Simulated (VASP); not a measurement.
# AcCl2 (Fm-3m) in VASP: further runs, part 2 of 2

VASP 6.6.1. The steps go on from the part before.

### Step 3. Single point, LDA

This run uses another cell than the first one, of 27.54 Å³/atom.

INCAR

```
SYSTEM = AcCl2
PREC = Accurate
ENCUT = 520
EDIFF = 1E-7
ISMEAR = 0
SIGMA = 0.05
LREAL = .FALSE.
LASPH = .TRUE.
NELM = 100
ALGO = Fast
ISIF = 2
LWAVE = .FALSE.
LCHARG = .FALSE.
GGA = CA
NBANDS = 20
```

KPOINTS

```
Automatic mesh
0
G
  8 8 8
  0 0 0
```

POSCAR

```
AcCl2
1.0
    0.0000000000      3.4569148676      3.4569148676
    3.4569148676      0.0000000000      3.4569148676
    3.4569148676      3.4569148676      0.0000000000
Ac Cl
1 2
Direct
    0.0000000000      0.0000000000      0.0000000000
    0.2500000000      0.2500000000      0.2500000000
    0.7500000000      0.7500000000      0.7500000000
```

Potentials or basis: VASP PAW LDA potentials, release 64 (Ac, Cl).

Launch:

```console
> cat potpaw_LDA.64/Ac/POTCAR potpaw_LDA.64/Cl/POTCAR > POTCAR
> mpirun -np 1 vasp_std > vasp.out
```

OUTCAR:

```text
SYSTEM = AcCl2
   PREC = Accurate
   ENCUT = 520
   EDIFF = 1E-7
   ISMEAR = 0
   LREAL = .FALSE.
   LASPH = .TRUE.
   NELM = 100
   ISIF = 2
   GGA = CA

 ion  position               nearest neighbor table
   1  0.000  0.000  0.000-   3 2.99   3 2.99   3 2.99   2 2.99   3 2.99   2 2.99   2 2.99   2 2.99

   2  0.250  0.250  0.250-   1 2.99   1 2.99   1 2.99   1 2.99
   3  0.750  0.750  0.750-   1 2.99   1 2.99   1 2.99   1 2.99

  LATTYP: Found a face centered cubic cell.
 ALAT       =     6.9138297352

  Lattice vectors:

 A1 = (   0.0000000000,   3.4569148676,   3.4569148676)
[... 194 lines left out ...]
      6      -9.5199      2.00000
[... 541 lines left out ...]
     19      10.4315      0.00000
     20      10.4367      0.00000

 [... further k-points ...]
[... 5 lines left out ...]
  --------------------------------------------------------------------------------------
  -------------------------------------------------------------------------------------
  Total        0.0108524      0.0108524      0.0108524      0.0000000      0.0000000      0.0000000
  in kB        0.2104458      0.2104458      0.2104458      0.0000000      0.0000000      0.0000000
  external PRESSURE =       0.2104458 kB  Pullay stress =       0.0000000 kB

 VOLUME and BASIS-vectors are now :
 -----------------------------------------------------------------------------
  energy-cutoff  :      520.00
  volume of cell :       82.62
      direct lattice vectors                 reciprocal lattice vectors
     0.000000000  3.456914868  3.456914868    -0.144637638  0.144637638  0.144637638
     3.456914868  0.000000000  3.456914868     0.144637638 -0.144637638  0.144637638
     3.456914868  3.456914868  0.000000000     0.144637638  0.144637638 -0.144637638

 POSITION                                       TOTAL-FORCE (eV/Angst)
 -----------------------------------------------------------------------------------
      0.00000      0.00000      0.00000         0.000000      0.000000     -0.000000
      1.72846      1.72846      1.72846        -0.000000     -0.000000      0.000000
      5.18537      5.18537      5.18537         0.000000      0.000000      0.000000
 -----------------------------------------------------------------------------------
    total drift:                                0.000000      0.000000      0.000000

  FREE ENERGIE OF THE ION-ELECTRON SYSTEM (eV)
  ---------------------------------------------------
  free  energy   TOTEN  =       -15.2257735579 eV

  energy  without entropy=      -15.2204459053  energy(sigma->0) =      -15.22310973
```

OSZICAR:

```text
N       E                     dE             d eps       ncg     rms          rms(c)
DAV:   1     0.228639800943E+03    0.22864E+03   -0.10221E+04  1160   0.109E+03
DAV:   2     0.481516655652E+01   -0.22382E+03   -0.21813E+03  1564   0.255E+02
DAV:   3    -0.144059997598E+02   -0.19221E+02   -0.19061E+02  1400   0.881E+01
DAV:   4    -0.153854035963E+02   -0.97940E+00   -0.97189E+00  2272   0.180E+01
[... 24 lines left out ...]
RMM:  29    -0.152257743799E+02    0.72829E-06   -0.64656E-07  1384   0.472E-03    0.808E-03
RMM:  30    -0.152257739701E+02    0.40980E-06   -0.41659E-07  1283   0.397E-03    0.553E-03
RMM:  31    -0.152257737624E+02    0.20768E-06   -0.32040E-07  1231   0.372E-03    0.390E-03
RMM:  32    -0.152257736423E+02    0.12010E-06   -0.27719E-07  1177   0.361E-03    0.260E-03
RMM:  33    -0.152257735579E+02    0.84389E-07   -0.36313E-07  1302   0.387E-03
   1 F= -.15225774E+02 E0= -.15223110E+02  d E =-.532765E-02
```

stdout:

```text
POSCAR found type information on POSCAR AcCl
 POSCAR found :  2 types and       3 ions
 scaLAPACK will be used
 LDA part: xc-table for (Slater(with rela. corr.)+CA(PZ))
 , standard interpolation
 POSCAR, INCAR and KPOINTS ok, starting setup
 FFT: planning ... GRIDC
 FFT: planning ... GRID_SOFT
 FFT: planning ... GRID
 WAVECAR not read
 entering main loop
 num prob WARNING in EDDRMM: call to ZHEGV failed, returncode =   6  3     10
 num prob  num prob  num prob  num prob WARNING in EDDRMM: call to ZHEGV failed, returncode =   6  3     14
WARNING in EDDRMM: call to ZHEGV failed, returncode =   8  4     17
WARNING in EDDRMM: call to ZHEGV failed, returncode =   8  4     16
 num prob  num prob  num prob RMM:  28    -0.152257751082E+02    0.17701E-06   -0.63630E-07  1268   0.402E-03    0.122E-02
 num prob  num prob  num prob  num prob RMM:  30    -0.152257739701E+02    0.40980E-06   -0.41659E-07  1283   0.397E-03    0.553E-03
 num prob RMM:  31    -0.152257737624E+02    0.20768E-06   -0.32040E-07  1231   0.372E-03    0.390E-03
 num prob  num prob  num prob  num prob  num prob  num prob RMM:  32    -0.152257736423E+02    0.12010E-06   -0.27719E-07  1177   0.361E-03    0.260E-03
```

Wall time 65 s (1 thread of Intel Xeon Platinum 8488C (Sapphire Rapids), shared host); peak memory 0.21 GiB.

Results:

| Property | Result |
| --- | --- |
| Free energy | -15.2258 eV |
| Pressure | 0.0 GPa |
| Band gap on the k mesh | zero (an odd number of electrons rules out a gap without spin polarisation) |

Caveat: spin-orbit coupling is left out, which moves the levels of the heavy elements; an odd number of electrons without spin polarisation forces a metal; a magnetic or distorted state may lie lower.

### Step 4. Single point, LDA (28.19 Å³/atom)

This run uses another cell than the first one, of 28.19 Å³/atom.

INCAR

```
ALGO     = Normal         # electronic algorithm
EDIFF    = 1E-6           # SCF threshold, eV
ENCUT    = 520            # plane-wave cutoff, eV
ISIF     = 2              # what is computed and relaxed
ISMEAR   = 0              # smearing method
LASPH    = True           # aspherical terms in the spheres
LCHARG   = False          # write CHGCAR
LREAL    = False          # projectors in reciprocal space
LWAVE    = False          # write WAVECAR
NBANDS   = 20             # bands
NELM     = 100            # most SCF steps
PREC     = Accurate       # precision mode
SIGMA    = 0.05           # smearing width, eV
```

KPOINTS

```
k-points
0
Gamma
  8 8 8
```

POSCAR

```
AcCl2
1.0
    0.0000000000      3.4837094280      3.4837094280
    3.4837094280      0.0000000000      3.4837094280
    3.4837094280      3.4837094280      0.0000000000
Ac Cl
1 2
Direct
    0.0000000000      0.0000000000      0.0000000000
    0.2500000000      0.2500000000      0.2500000000
    0.7500000000      0.7500000000      0.7500000000
```

Launch:

```console
> cat potpaw_LDA.64/Ac/POTCAR potpaw_LDA.64/Cl/POTCAR > POTCAR
> mpirun -np 1 vasp_std > vasp.out
```

Run time: 31 s. Hardware: 1 thread of Intel Xeon Platinum 8488C (Sapphire Rapids), shared host; peak memory 0.23 GiB.

It converged, with:

```
Free energy            : -15.2192 eV
Pressure               : -1.2 GPa
Band gap on the k mesh : zero (an odd number of electrons rules out a gap without spin polarisation)
```

Levels at points of the mesh, in eV from the Fermi level:
| k point | band 9 | band 10 | band 11 | band 12 | band 13 | band 14 | band 15 | band 16 |
| --- | --- | --- | --- | --- | --- | --- | --- | --- |
| (0.00, 0.00, 0.00) | -7.97 | -5.79 | -5.79 | -5.79 | -0.37 | -0.13 | -0.13 | 3.22 |
| (0.50, 0.00, 0.00) | -7.02 | -6.63 | -6.28 | -6.28 | 0.62 | 0.62 | 1.04 | 1.83 |
| (0.50, 0.50, 0.00) | -6.89 | -6.08 | -6.08 | -5.70 | -0.58 | 1.17 | 1.75 | 1.79 |

Caveat: spin-orbit coupling is left out, which moves the levels of the heavy elements; an odd number of electrons without spin polarisation forces a metal; a magnetic or distorted state may lie lower.

### Step 5. Single point, LDA (28.64 Å³/atom)

This run uses another cell than the first one, of 28.64 Å³/atom.

INCAR

```
ALGO = Normal
EDIFF = 1E-6
ENCUT = 520
ISIF = 2
ISMEAR = 0
LASPH = T
LCHARG = T
LELF = T
LREAL = F
LVHAR = T
LWAVE = F
NBANDS = 20
NELM = 100
PREC = Accurate
SIGMA = 0.05
```

KPOINTS is that of step 4.

POSCAR

```
AcCl2
1.0
    0.0000000000      3.5024058063      3.5024058063
    3.5024058063      0.0000000000      3.5024058063
    3.5024058063      3.5024058063      0.0000000000
Ac Cl
1 2
Direct
    0.0000000000      0.0000000000      0.0000000000
    0.2500000000      0.2500000000      0.2500000000
    0.7500000000      0.7500000000      0.7500000000
```

Launch:

```console
> cat potpaw_LDA.64/Ac/POTCAR potpaw_LDA.64/Cl/POTCAR > POTCAR
> mpirun -np 1 vasp_std > vasp.out
```

Run time: 35 s. Hardware: 1 thread of Intel Xeon Platinum 8488C (Sapphire Rapids), shared host; peak memory 0.23 GiB.

It converged, with:

```yaml
Free_energy: -15.2068 eV
Pressure: -1.8 GPa
Band_gap_on_the_k_mesh: zero (an odd number of electrons rules out a gap without spin polarisation)
```

Levels at points of the mesh, in eV from the Fermi level:
```
           k point  band 8  band 9  band 10  band 11  band 12  band 13  band 14  band 15  band 16  band 17
(0.00, 0.00, 0.00)   -7.89   -7.89    -5.77    -5.77    -5.77    -0.43    -0.12    -0.12     3.17     3.17
(0.50, 0.00, 0.00)   -7.30   -6.98    -6.59    -6.26    -6.26     0.61     0.61     1.05     1.76     2.72
(0.50, 0.50, 0.00)   -6.86   -6.86    -6.05    -6.05    -5.67    -0.57     1.12     1.74     1.76     2.52
```

Caveat: spin-orbit coupling is left out, which moves the levels of the heavy elements; an odd number of electrons without spin polarisation forces a metal; a magnetic or distorted state may lie lower.

### Step 6. The runs side by side

```csv
cell,gap on the mesh (eV),pressure (GPa)
"a = 5.168 Å, angles 60.0°, 3 atoms",none,-6.1
"a = 4.889 Å, angles 60.0°, 3 atoms",none,0.0
"a = 4.927 Å, angles 60.0°, 3 atoms",none,-1.2
"a = 4.953 Å, angles 60.0°, 3 atoms",none,-1.8
```

Alike in all rows: task single point; level LDA; potentials or basis VASP PAW LDA potentials, release 64 (Ac, Cl); no spin polarisation; k mesh 8 × 8 × 8; cutoff (eV) 520; smearing gaussian 0.05 eV.

Caveats: spin-orbit coupling is left out, which moves the levels of the heavy elements; an odd number of electrons without spin polarisation forces a metal; a magnetic or distorted state may lie lower; the cell stands under tension (at least some runs).

Absolute energies hang on the potentials; compare differences alone.
